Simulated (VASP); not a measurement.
# Cr (Im-3m) in VASP: single point with PBE

Aim: the single point of Cr with PBE.

Everything below comes from runs of VASP 6.6.1. Logs are shortened: lines on timing, memory, paths and dates and some standing lists are left out, and cuts for length are marked.

**1. The cell of the first run**

The structure is cubic, space group Im-3m (No. 229). Conventional cell: a = 2.849 Å, b = 2.849 Å, c = 2.849 Å, α = 90.00°, β = 90.00°, γ = 90.00°. Cr (site symmetry m-3m) has 14 Cr at 2.47 to 2.85 Å within 3.3 Å.

**2. Single point, PBE, collinear spin, ferromagnetic start**

Contents of INCAR:

```
SYSTEM = Cr
  ALGO = Normal
  EDIFF = 1E-6
  ENCUT = 500
  GGA = PE
  GGA_COMPAT = .FALSE.
  ISIF = 2
  ISMEAR = -1
  ISPIN = 2
  LASPH = .TRUE.
  LCHARG = .FALSE.
  LMAXMIX = 4
  LORBIT = 11
  LREAL = .FALSE.
  LWAVE = .FALSE.
  MAGMOM = 2
  NBANDS = 16
  NELM = 200
  PREC = Accurate
  SIGMA = 0.1
```

Contents of KPOINTS:

```
k-points
0
G
  21 21 21
  0 0 0
```

Contents of POSCAR:

```
Cr
1.0
   -1.4243130367      1.4243130367      1.4243130367
    1.4243130367     -1.4243130367      1.4243130367
    1.4243130367      1.4243130367     -1.4243130367
Cr
1
Direct
    0.0000000000      0.0000000000      0.0000000000
```

Potentials or basis: VASP PAW PBE potentials, release 64 (Cr_pv).

Command:

```
$ cat potpaw_PBE.64/Cr_pv/POTCAR > POTCAR
$ mpirun -np 1 vasp_std > vasp.out
```

OUTCAR:

```text
SYSTEM = Cr
   EDIFF = 1E-6
   ENCUT = 500
   GGA = PE
   ISIF = 2
   ISMEAR = -1
   ISPIN = 2
   LASPH = .TRUE.
   LORBIT = 11
   LREAL = .FALSE.
   NELM = 200
   PREC = Accurate

 ion  position               nearest neighbor table
   1  0.000  0.000  0.000-

  LATTYP: Found a body centered cubic cell.
 ALAT       =     2.8486260734

  Lattice vectors:

 A1 = (  -1.4243130367,   1.4243130367,   1.4243130367)
 A2 = (   1.4243130367,  -1.4243130367,   1.4243130367)
 A3 = (   1.4243130367,   1.4243130367,  -1.4243130367)

Analysis of symmetry for initial positions (statically):
=====================================================================
 Subroutine PRICEL returns:
 Original cell was already a primitive cell.

 Routine SETGRP: Setting up the symmetry group for a
 body centered cubic supercell.

 Subroutine GETGRP returns: Found 48 space group operations
 (whereof 48 operations were pure point group operations)
 out of a pool of 48 trial point group operations.

The static configuration has the point symmetry O_h .

Analysis of symmetry for dynamics (positions and initial velocities):
=====================================================================
 Subroutine PRICEL returns:
 Original cell was already a primitive cell.

 Routine SETGRP: Setting up the symmetry group for a
 body centered cubic supercell.

 Subroutine GETGRP returns: Found 48 space group operations
 (whereof 48 operations were pure point group operations)
 out of a pool of 48 trial point group operations.

The dynamic configuration has the point symmetry O_h .

Analysis of structural, dynamic, and magnetic symmetry:
=====================================================================
 Subroutine PRICEL returns:
 Original cell was already a primitive cell.

 Routine SETGRP: Setting up the symmetry group for a
 body centered cubic supercell.

 Subroutine GETGRP returns: Found 48 space group operations
 (whereof 48 operations were pure point group operations)
 out of a pool of 48 trial point group operations.

The overall configuration has the point symmetry O_h .

 Subroutine INISYM returns: Found 48 space group operations
 (whereof 48 operations are pure point group operations),
 and found     1 'primitive' translations

----------------------------------------------------------------------------------------

                                     Primitive cell

  volume of cell :      11.5578

  direct lattice vectors                    reciprocal lattice vectors
    -1.424313037  1.424313037  1.424313037     0.000000000  0.351046425  0.351046425
     1.424313037 -1.424313037  1.424313037     0.351046425  0.000000000  0.351046425
     1.424313037  1.424313037 -1.424313037     0.351046425  0.351046425  0.000000000

  length of vectors
     2.466982545  2.466982545  2.466982545     0.496454616  0.496454616  0.496454616

  position of ions in fractional coordinates (direct lattice)
     0.000000000  0.000000000  0.000000000

  ion indices of the primitive-cell ions
   primitive index   ion index
                 1           1

----------------------------------------------------------------------------------------

 KPOINTS: k-points

Automatic generation of k-mesh.
 Grid dimensions read from file:
 generate k-points for:   21   21   21

 Generating k-lattice:

  Cartesian coordinates                     Fractional coordinates (reciprocal lattice)
     0.000000000  0.016716496  0.016716496     0.047619048  0.000000000  0.000000000
     0.016716496  0.000000000  0.016716496     0.000000000  0.047619048  0.000000000
     0.016716496  0.016716496  0.000000000     0.000000000  0.000000000  0.047619048

  Length of vectors
     0.023640696  0.023640696  0.023640696

  Shift w.r.t. Gamma in fractional coordinates (k-lattice)
     0.000000000  0.000000000  0.000000000

 Subroutine IBZKPT returns following result:
 ===========================================

 Found    286 irreducible k-points:

 Following reciprocal coordinates:
            Coordinates               Weight
  0.000000  0.000000  0.000000      1.000000
  0.047619  0.000000  0.000000     12.000000
  0.095238  0.000000  0.000000     12.000000
  0.142857  0.000000  0.000000     12.000000
  0.190476  0.000000  0.000000     12.000000
  0.238095  0.000000  0.000000     12.000000
[... 16 lines left out ...]
  0.142857  0.095238  0.000000     48.000000
  0.190476  0.095238  0.000000     48.000000
 [... further k-points ...]
   k-points           NKPTS =    286   k-points in BZ     NKDIM =    286   number of bands    NBANDS=     16
   number of dos      NEDOS =    301   number of ions     NIONS =      1
   total plane-waves  NPLWV =   5832
   dimension x,y,z NGX =    18 NGY =   18 NGZ =   18
   dimension x,y,z NGXF=    36 NGYF=   36 NGZF=   36
   ions per type =               1
   NGX,Y,Z   is equivalent  to a cutoff of  12.13, 12.13, 12.13 a.u.
   NGXF,Y,Z  is equivalent  to a cutoff of  24.26, 24.26, 24.26 a.u.
 SYSTEM =  Cr
   PREC   = accura    normal or accurate (medium, high low for compatibility)
   ISTART =      0    job   : 0-new  1-cont  2-samecut
   ICHARG =      2    charge: 1-file 2-atom 10-const
   ISPIN  =      2    spin polarized calculation?
   LNONCOLLINEAR =      F non collinear calculations
   LSORBIT =      F    spin-orbit coupling
   LASPH  =      T    aspherical Exc in radial PAW
   ENCUT  =  500.0 eV  36.75 Ry    6.06 a.u.   4.50  4.50  4.50*2*pi/ulx,y,z
   NELM   =    200;   NELMIN=  2; NELMDL= -5     # of ELM steps
   EDIFF  = 0.1E-05   stopping-criterion for ELM
   LREAL  =      F    real-space projection
[... 7 lines left out ...]
   TEBEG  =    0.0;   TEEND  =   0.0 temperature during run
   PSTRESS=    0.0 pullay stress
   NELECT =      12.0000    total number of electrons
   NUPDOWN=      -1.0000    fix difference up-down
   EMIN   =  10.00;   EMAX   =-10.00  energy-range for DOS
   EFERMI =   0.00;   METHOD = LEGACY
   ISMEAR =    -1;   SIGMA  =   0.10  broadening in eV -4-tet -1-fermi 0-gaus
   EFERMI_NEDOS =   21; number of points for ismear=-14 and -15
   IALGO  =     38    algorithm
   IMIX   =      4    mixing-type and parameters
     AMIX     =   0.40;   BMIX     =  1.00
     AMIX_MAG =   1.60;   BMIX_MAG =  1.00
  volume/ion in A,a.u.               =      11.56        78.00
  Fermi-wavevector in a.u.,A,eV,Ry     =   1.657715  3.132627 37.389057  2.748018
  Thomas-Fermi vector in A             =   2.745420
   LORBIT       =     11    0 simple, 1 ext, 2 COOP (PROOUT), +10 PAW based schemes
   GGA     = PE    functional components
   LHFCALC =     F    Hartree Fock is set to
   AEXX    =    0.0000 exact exchange contribution
   IVDW    =     0    specifies the selected vdW correction
   LEPSILON=     F    determine dielectric tensor
   LRPA    =     F    only Hartree local field effects (RPA)
 spin polarized calculation
  energy-cutoff  :      500.00
  volume of cell :       11.56
 maximum number of plane-waves:       321
 NGX is ok and might be reduce to    18

 number of electron      11.9999993 magnetization       0.0004766

 number of electron      11.9999993 magnetization      -0.0001155

 Free energy of the ion-electron system (eV)
  ---------------------------------------------------
  ext. energy  EPLUGINS =         0.00000000
  ---------------------------------------------------
  free energy    TOTEN  =        -9.52726120 eV

  energy without entropy =       -9.50233826  energy(sigma->0) =       -9.51479973

 E-fermi :  10.9659     XC(G=0): -13.6702

 val. band max:       10.9635291735   @ k =  -0.4286   0.4286   0.0476
 cond. band min:      10.9848992326   @ k =  -0.1905   0.2381   0.0952
 fundamental gap:      0.0213700591
 Fermi energy:        10.9658570282

 spin component 1

 k-point     1 :       0.0000    0.0000    0.0000
  band No.  band energies     occupation
      1     -31.7619      1.00000
      2     -31.7619      1.00000
      3     -31.7619      1.00000
      4       3.1092      1.00000
      5      10.0546      0.99989
      6      10.0546      0.99989
[... 8 lines left out ...]
     15      40.7501      0.00000
     16      45.3073      0.00000

 k-point     2 :       0.0476    0.0000    0.0000
  band No.  band energies     occupation
      1     -31.7832      1.00000
      2     -31.7684      1.00000
      3     -31.7621      1.00000
      4       3.2092      1.00000
      5      10.0158      0.99993
      6      10.0487      0.99990
[... 8 lines left out ...]
     15      40.9798      0.00000
     16      44.0008      0.00000
[... 387 lines left out ...]
      5       9.5219      1.00000
      6       9.6519      1.00000
[... 8 lines left out ...]
     15      39.4699      0.00000
     16      42.2501      0.00000

 k-point    24 :       0.1905    0.0952    0.0000
  band No.  band energies     occupation
      1     -32.2228      1.00000
      2     -31.8970      1.00000
      3     -31.7914      1.00000
      4       5.4944      1.00000
      5       9.2948      1.00000
      6       9.5288      1.00000
[... 8 lines left out ...]
     15      39.9867      0.00000
     16      41.8296      0.00000

 [... further k-points ...]

 spin component 2

 k-point     1 :       0.0000    0.0000    0.0000
  band No.  band energies     occupation
      1     -31.7619      1.00000
      2     -31.7619      1.00000
      3     -31.7619      1.00000
      4       3.1091      1.00000
      5      10.0545      0.99989
      6      10.0545      0.99989
[... 8 lines left out ...]
     15      40.7499      0.00000
     16      45.3074      0.00000

 k-point     2 :       0.0476    0.0000    0.0000
  band No.  band energies     occupation
      1     -31.7832      1.00000
      2     -31.7684      1.00000
      3     -31.7621      1.00000
      4       3.2091      1.00000
      5      10.0157      0.99993
      6      10.0486      0.99990
[... 8 lines left out ...]
     15      40.9796      0.00000
     16      44.0008      0.00000
[... 387 lines left out ...]
      5       9.5219      1.00000
      6       9.6518      1.00000
[... 8 lines left out ...]
     15      39.4698      0.00000
     16      42.2500      0.00000

 k-point    24 :       0.1905    0.0952    0.0000
  band No.  band energies     occupation
      1     -32.2228      1.00000
      2     -31.8970      1.00000
      3     -31.7914      1.00000
      4       5.4943      1.00000
      5       9.2947      1.00000
      6       9.5287      1.00000
[... 8 lines left out ...]
     15      39.9865      0.00000
     16      41.8295      0.00000

 [... further k-points ...]
[... 5 lines left out ...]
  --------------------------------------------------------------------------------------
  -------------------------------------------------------------------------------------
  Total       -0.0460287     -0.0460287     -0.0460287      0.0000000      0.0000000      0.0000000
  in kB       -6.3806252     -6.3806252     -6.3806252      0.0000000      0.0000000      0.0000000
  external PRESSURE =      -6.3806252 kB  Pullay stress =       0.0000000 kB

 VOLUME and BASIS-vectors are now :
 -----------------------------------------------------------------------------
  energy-cutoff  :      500.00
  volume of cell :       11.56
      direct lattice vectors                 reciprocal lattice vectors
    -1.424313037  1.424313037  1.424313037     0.000000000  0.351046425  0.351046425
     1.424313037 -1.424313037  1.424313037     0.351046425  0.000000000  0.351046425
     1.424313037  1.424313037 -1.424313037     0.351046425  0.351046425  0.000000000

 POSITION                                       TOTAL-FORCE (eV/Angst)
 -----------------------------------------------------------------------------------
      0.00000      0.00000      0.00000        -0.000000      0.000000      0.000000
 -----------------------------------------------------------------------------------
    total drift:                                0.000000      0.000000      0.000000

  FREE ENERGIE OF THE ION-ELECTRON SYSTEM (eV)
  ---------------------------------------------------
  free  energy   TOTEN  =        -9.5272612027 eV

  energy  without entropy=       -9.5023382648  energy(sigma->0) =       -9.51479973

 total charge

# of ion       s       p       d       tot
------------------------------------------
    1        0.440   6.406   4.211  11.057

 magnetization (x)

# of ion       s       p       d       tot
------------------------------------------
    1        0.000  -0.000  -0.000  -0.000
```

It took 85 s on 1 thread of Intel Xeon 8481C, shared host; peak memory 0.18 GiB.

Results:

| Item | Value |
| --- | --- |
| Free energy | -9.5273 eV |
| Pressure | -0.6 GPa |
| Band gap on the k mesh | zero (filled and empty bands overlap) |
| Net moment | 0.00 μB per cell |
| Valence electrons inside the program's atomic spheres | Cr 11.06 |

Levels at points of the mesh, in eV from the Fermi level:
Spin up:
```
           k point  band 3  band 4  band 5  band 6  band 7  band 8  band 9  band 10
(0.00, 0.00, 0.00)  -42.73   -7.86   -0.91   -0.91   -0.91    1.14    1.14     7.11
```
Spin down:
| k point | band 3 | band 4 | band 5 | band 6 | band 7 | band 8 | band 9 | band 10 |
| --- | --- | --- | --- | --- | --- | --- | --- | --- |
| (0.00, 0.00, 0.00) | -42.73 | -7.86 | -0.91 | -0.91 | -0.91 | 1.14 | 1.14 | 7.11 |

Caveat: the moments typed at the start vanished in this run.

The gap in the log of VASP goes by the Fermi energy; the results here count the filled bands.